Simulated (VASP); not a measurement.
# Cd6Te (P-31m) in VASP: notebook

Runs on Cd6Te. Level: PBE. Tasks: single point, relaxation of cell and atoms.

Program: VASP 6.6.1. These are calculated values, not measurements. Logs are shortened: lines on timing, memory, paths and dates and some standing lists are left out, and cuts for length are marked.

## Step 1: The cell of the first run

Symmetry: P-31m, No. 162, trigonal system. The conventional cell has a = 5.709 Å, b = 5.709 Å, c = 6.870 Å, α = 90.00°, β = 90.00°, γ = 120.00°. Within 3.8 Å of Cd (site symmetry m) lie 9 Cd at 2.91 to 3.68 Å and 1 Te at 3.04 Å. Te (site symmetry -3m) has 6 Cd at 3.04 Å within 4.0 Å.

The cell was built from a structure type or drawn by symmetry, and may not be a known phase.

## Step 2: Single point, PBE

Input file INCAR:

```
ALGO = Normal
EDIFF = 1E-7
ENCUT = 520
GGA = PE
ISIF = 2
ISMEAR = 0
LASPH = T
LCHARG = F
LREAL = F
LWAVE = F
NBANDS = 48
NELM = 100
PREC = Accurate
SIGMA = 0.2
```

Input file KPOINTS:

```
k-points
0
Gamma
  3 3 3
```

Input file POSCAR:

```
Cd6Te
1.0
    5.7093997906      0.0000000027      0.0000000000
   -2.8546998977      4.9444852577      0.0000000000
    0.0000000000      0.0000000000      6.8696682264
Cd Te
6 1
Direct
    0.3716743536      0.3716743536      0.1829317162
    0.0000000000      0.6283256464      0.1829317162
    0.6283256464      0.0000000000      0.1829317162
    0.0000000000      0.3716743536      0.8170682838
    0.3716743536      0.0000000000      0.8170682838
    0.6283256464      0.6283256464      0.8170682838
    0.0000000000      0.0000000000      0.5000000000
```

Potentials or basis: VASP PAW PBE potentials, release 64 (Cd, Te).

The run is started by

```sh
$ cat potpaw_PBE.64/Cd/POTCAR potpaw_PBE.64/Te/POTCAR > POTCAR
$ mpirun -np 1 vasp_std > vasp.out
```

OUTCAR:

```text
EDIFF = 1E-7
   ENCUT = 520
   GGA = PE
   ISIF = 2
   ISMEAR = 0
   LASPH = T
   LREAL = F
   NELM = 100
   PREC = Accurate

 ion  position               nearest neighbor table
   1  0.372  0.372  0.183-   6 2.91   7 3.04   2 3.12   2 3.12   3 3.12   3 3.12   4 3.29   5 3.29
                             3 3.68   2 3.68
   2  0.000  0.628  0.183-   4 2.91   7 3.04   3 3.12   1 3.12   3 3.12   1 3.12   5 3.29   6 3.29
                             1 3.68   3 3.68
   3  0.628  0.000  0.183-   5 2.91   7 3.04   2 3.12   2 3.12   1 3.12   1 3.12   4 3.29   6 3.29
                             1 3.68   2 3.68
   4  0.000  0.372  0.817-   2 2.91   7 3.04   5 3.12   6 3.12   5 3.12   6 3.12   3 3.29   1 3.29
                             6 3.68   5 3.68
   5  0.372  0.000  0.817-   3 2.91   7 3.04   4 3.12   4 3.12   6 3.12   6 3.12   2 3.29   1 3.29
                             6 3.68   4 3.68
   6  0.628  0.628  0.817-   1 2.91   7 3.04   4 3.12   4 3.12   5 3.12   5 3.12   2 3.29   3 3.29
                             5 3.68   4 3.68
   7  0.000  0.000  0.500-   1 3.04   6 3.04   5 3.04   3 3.04   2 3.04   4 3.04

  LATTYP: Found a hexagonal cell.
 ALAT       =     5.7093997906
 C/A-ratio  =     1.2032207374

  Lattice vectors:

 A1 = (   5.7093997906,   0.0000000027,   0.0000000000)
 A2 = (  -2.8546998977,   4.9444852577,   0.0000000000)
 A3 = (   0.0000000000,   0.0000000000,   6.8696682264)

Analysis of symmetry for initial positions (statically):
=====================================================================
 Subroutine PRICEL returns:
 Original cell was already a primitive cell.

 Routine SETGRP: Setting up the symmetry group for a
 hexagonal supercell.

 Subroutine GETGRP returns: Found 12 space group operations
 (whereof 12 operations were pure point group operations)
 out of a pool of 24 trial point group operations.

The static configuration has the point symmetry D_3d.

Analysis of symmetry for dynamics (positions and initial velocities):
=====================================================================
 Subroutine PRICEL returns:
 Original cell was already a primitive cell.

 Routine SETGRP: Setting up the symmetry group for a
 hexagonal supercell.

 Subroutine GETGRP returns: Found 12 space group operations
 (whereof 12 operations were pure point group operations)
 out of a pool of 24 trial point group operations.

The dynamic configuration has the point symmetry D_3d.

 Subroutine INISYM returns: Found 12 space group operations
 (whereof 12 operations are pure point group operations),
 and found     1 'primitive' translations

----------------------------------------------------------------------------------------

                                     Primitive cell

  volume of cell :     193.9310

  direct lattice vectors                    reciprocal lattice vectors
     5.709399791  0.000000003  0.000000000     0.175149759  0.101122761  0.000000000
    -2.854699898  4.944485258  0.000000000    -0.000000000  0.202245522  0.000000000
     0.000000000  0.000000000  6.869668226     0.000000000  0.000000000  0.145567437

  length of vectors
     5.709399791  5.709399791  6.869668226     0.202245522  0.202245522  0.145567437

  position of ions in fractional coordinates (direct lattice)
     0.371674354  0.371674354  0.182931716
     1.000000000  0.628325646  0.182931716
     0.628325646  0.000000000  0.182931716
     1.000000000  0.371674354  0.817068284
     0.371674354  0.000000000  0.817068284
     0.628325646  0.628325646  0.817068284
     0.000000000  0.000000000  0.500000000

  ion indices of the primitive-cell ions
   primitive index   ion index
                 1           1
                 2           2
                 3           3
                 4           4
                 5           5
                 6           6
                 7           7

----------------------------------------------------------------------------------------

 KPOINTS: k-points

Automatic generation of k-mesh.
 Grid dimensions read from file:
 generate k-points for:    3    3    3

 Generating k-lattice:

  Cartesian coordinates                     Fractional coordinates (reciprocal lattice)
     0.058383253  0.033707587  0.000000000     0.333333333 -0.000000000  0.000000000
    -0.000000000  0.067415174  0.000000000    -0.000000000  0.333333333  0.000000000
     0.000000000  0.000000000  0.048522479     0.000000000  0.000000000  0.333333333

  Length of vectors
     0.067415174  0.067415174  0.048522479

  Shift w.r.t. Gamma in fractional coordinates (k-lattice)
     0.000000000  0.000000000  0.000000000

 Subroutine IBZKPT returns following result:
 ===========================================

 Found      7 irreducible k-points:

 Following reciprocal coordinates:
            Coordinates               Weight
  0.000000  0.000000  0.000000      1.000000
  0.333333 -0.000000  0.000000      6.000000
  0.333333  0.333333  0.000000      2.000000
  0.000000  0.000000  0.333333      2.000000
  0.333333 -0.000000  0.333333     12.000000
  0.333333  0.333333  0.333333      2.000000
 -0.333333 -0.333333  0.333333      2.000000
   k-points           NKPTS =      7   k-points in BZ     NKDIM =      7   number of bands    NBANDS=     48
   number of dos      NEDOS =    301   number of ions     NIONS =      7
   total plane-waves  NPLWV =  95256
   dimension x,y,z NGX =    42 NGY =   42 NGZ =   54
   dimension x,y,z NGXF=    84 NGYF=   84 NGZF=  108
   ions per type =               6   1
   NGX,Y,Z   is equivalent  to a cutoff of  12.23, 12.23, 13.07 a.u.
   NGXF,Y,Z  is equivalent  to a cutoff of  24.46, 24.46, 26.14 a.u.
 SYSTEM =  unknown system
   PREC   = accura    normal or accurate (medium, high low for compatibility)
   ISTART =      0    job   : 0-new  1-cont  2-samecut
   ICHARG =      2    charge: 1-file 2-atom 10-const
   ISPIN  =      1    spin polarized calculation?
   LNONCOLLINEAR =      F non collinear calculations
   LSORBIT =      F    spin-orbit coupling
   LASPH  =      T    aspherical Exc in radial PAW
   ENCUT  =  520.0 eV  38.22 Ry    6.18 a.u.  10.62 10.62 12.77*2*pi/ulx,y,z
   NELM   =    100;   NELMIN=  2; NELMDL= -5     # of ELM steps
   EDIFF  = 0.1E-06   stopping-criterion for ELM
   LREAL  =      F    real-space projection
   EDIFFG = 0.1E-05   stopping-criterion for IOM
   NSW    =      0    number of steps for IOM
   IBRION =     -1    ionic relax: 0-MD 1-quasi-New 2-CG
   NFREE  =      0    steps in history (QN), initial steepest desc. (CG)
   ISIF   =      2    stress and relaxation
   ISYM   =      2    0-nonsym 1-usesym 2-fastsym
   POTIM  = 0.5000    time-step for ionic-motion
   TEBEG  =    0.0;   TEEND  =   0.0 temperature during run
   PSTRESS=    0.0 pullay stress
   NELECT =      78.0000    total number of electrons
   NUPDOWN=      -1.0000    fix difference up-down
   EMIN   =  10.00;   EMAX   =-10.00  energy-range for DOS
   EFERMI =   0.00;   METHOD = LEGACY
   ISMEAR =     0;   SIGMA  =   0.20  broadening in eV -4-tet -1-fermi 0-gaus
   EFERMI_NEDOS =   21; number of points for ismear=-14 and -15
   IALGO  =     38    algorithm
   IMIX   =      4    mixing-type and parameters
     AMIX     =   0.40;   BMIX     =  1.00
     AMIX_MAG =   1.60;   BMIX_MAG =  1.00
  volume/ion in A,a.u.               =      27.70       186.96
  Fermi-wavevector in a.u.,A,eV,Ry     =   1.208437  2.283614 19.868852  1.460319
  Thomas-Fermi vector in A             =   2.344045
   LORBIT       =      0    0 simple, 1 ext, 2 COOP (PROOUT), +10 PAW based schemes
   GGA     = PE    functional components
   LHFCALC =     F    Hartree Fock is set to
   AEXX    =    0.0000 exact exchange contribution
   IVDW    =     0    specifies the selected vdW correction
   LEPSILON=     F    determine dielectric tensor
   LRPA    =     F    only Hartree local field effects (RPA)
 non-spin polarized calculation
 Gauss-broadening in eV      SIGMA  =   0.20
  energy-cutoff  :      520.00
  volume of cell :      193.93
 maximum number of plane-waves:      5269
 NGX is ok and might be reduce to    42
   NGX = 21   NGY = 21   NGZ = 25

 number of electron      78.0000016 magnetization

 Free energy of the ion-electron system (eV)
  ---------------------------------------------------
  ext. energy  EPLUGINS =         0.00000000
  ---------------------------------------------------
  free energy    TOTEN  =        -7.41972520 eV

  energy without entropy =       -7.36649587  energy(sigma->0) =       -7.39311054

 E-fermi :   2.2676     XC(G=0):  -9.6755

 val. band max:        2.2038026061   @ k =  -0.3333  -0.3333   0.3333
 cond. band min:       2.2873409802   @ k =   0.0000   0.0000   0.3333
 fundamental gap:      0.0835383741
 Fermi energy:         2.2675713248

 k-point     1 :       0.0000    0.0000    0.0000
  band No.  band energies     occupation
      1      -9.3766      2.00000
      2      -6.8470      2.00000
      3      -6.8334      2.00000
      4      -6.7213      2.00000
      5      -6.7213      2.00000
      6      -6.6752      2.00000
[... 40 lines left out ...]
     47       5.1287      0.00000
     48       5.1287      0.00000

 k-point     2 :       0.3333   -0.0000    0.0000
  band No.  band energies     occupation
      1      -9.3148      2.00000
      2      -6.8729      2.00000
      3      -6.8267      2.00000
      4      -6.7950      2.00000
      5      -6.7898      2.00000
      6      -6.7576      2.00000
[... 40 lines left out ...]
     47       7.6255      0.00000
     48       7.6714      0.00000

 k-point     3 :       0.3333    0.3333    0.0000
  band No.  band energies     occupation
      1      -9.2842      2.00000
      2      -6.9344      2.00000
      3      -6.9344      2.00000
      4      -6.7958      2.00000
      5      -6.7958      2.00000
      6      -6.7698      2.00000
[... 40 lines left out ...]
     47       6.8602      0.00000
     48       6.8602      0.00000

 k-point     4 :       0.0000    0.0000    0.3333
  band No.  band energies     occupation
      1      -9.3361      2.00000
      2      -6.8362      2.00000
      3      -6.8278      2.00000
      4      -6.7707      2.00000
      5      -6.7707      2.00000
      6      -6.7442      2.00000
[... 40 lines left out ...]
     47       6.2827      0.00000
     48       6.4215      0.00000

 k-point     5 :       0.3333   -0.0000    0.3333
  band No.  band energies     occupation
      1      -9.3077      2.00000
      2      -6.9058      2.00000
      3      -6.8593      2.00000
      4      -6.7855      2.00000
      5      -6.7654      2.00000
      6      -6.7324      2.00000
[... 40 lines left out ...]
     47       6.9205      0.00000
     48       7.2954      0.00000

 k-point     6 :       0.3333    0.3333    0.3333
  band No.  band energies     occupation
      1      -9.2809      2.00000
      2      -6.9281      2.00000
      3      -6.9281      2.00000
      4      -6.8557      2.00000
      5      -6.8074      2.00000
      6      -6.8074      2.00000
[... 40 lines left out ...]
     47       7.2284      0.00000
     48       7.2284      0.00000

 k-point     7 :      -0.3333   -0.3333    0.3333
  band No.  band energies     occupation
      1      -9.3077      2.00000
      2      -6.9281      2.00000
      3      -6.9281      2.00000
      4      -6.8030      2.00000
      5      -6.8030      2.00000
      6      -6.7863      2.00000
[... 40 lines left out ...]
     47       7.5564      0.00000
     48       7.5564      0.00000

------------------------ aborting loop because EDIFF is reached ----------------------------------------

  FORCE on cell =-STRESS in cart. coord.  units (eV):
  Direction    XX          YY          ZZ          XY          YZ          ZX
  --------------------------------------------------------------------------------------
  -------------------------------------------------------------------------------------
  Total        0.3746262      0.3746262      0.5683012     -0.0000000     -0.0000000      0.0000000
  in kB        3.0950051      3.0950051      4.6950678     -0.0000000     -0.0000000      0.0000000
  external PRESSURE =       3.6283593 kB  Pullay stress =       0.0000000 kB

 VOLUME and BASIS-vectors are now :
 -----------------------------------------------------------------------------
  energy-cutoff  :      520.00
  volume of cell :      193.93
      direct lattice vectors                 reciprocal lattice vectors
     5.709399791  0.000000003  0.000000000     0.175149759  0.101122761  0.000000000
    -2.854699898  4.944485258  0.000000000    -0.000000000  0.202245522  0.000000000
     0.000000000  0.000000000  6.869668226     0.000000000  0.000000000  0.145567437

 POSITION                                       TOTAL-FORCE (eV/Angst)
 -----------------------------------------------------------------------------------
      1.06102      1.83774      1.25668        -0.029992     -0.051948      0.063977
     -1.79368      3.10675      1.25668        -0.029992      0.051948      0.063977
      3.58736      0.00000      1.25668         0.059984      0.000000      0.063977
     -1.06102      1.83774      5.61299         0.029992     -0.051948     -0.063977
      2.12204      0.00000      5.61299        -0.059984     -0.000000     -0.063977
      1.79368      3.10675      5.61299         0.029992      0.051948     -0.063977
      0.00000      0.00000      3.43483         0.000000     -0.000000     -0.000000
 -----------------------------------------------------------------------------------
    total drift:                                0.000000      0.000000     -0.000000

  FREE ENERGIE OF THE ION-ELECTRON SYSTEM (eV)
  ---------------------------------------------------
  free  energy   TOTEN  =        -7.4197251958 eV

  energy  without entropy=       -7.3664958745  energy(sigma->0) =       -7.39311054
```

Run time: 1.9 min. Hardware: 1 thread of Intel Xeon 8259CL, shared host; peak memory 0.32 GiB.

What came out:

```
Free energy            : -7.4197 eV
Pressure               : 0.4 GPa
Largest force          : 0.088 eV/Å
Band gap on the k mesh : zero (bands 39 and 40 overlap by 0.13 eV)
```

Forces on the atoms (eV/Å):
```
Cd  -0.030 -0.052  0.064
Cd  -0.030  0.052  0.064
Cd   0.060  0.000  0.064
Cd   0.030 -0.052 -0.064
Cd  -0.060  0.000 -0.064
Cd   0.030  0.052 -0.064
Te   0.000  0.000  0.000
```

Caveat: the k points lie up to 0.42 Å⁻¹ apart; semilocal functionals underestimate gaps, so a narrow gap can read as zero; spin-orbit coupling is left out, which moves the levels of the heavy elements.

(Continued in part 2 of 3.)
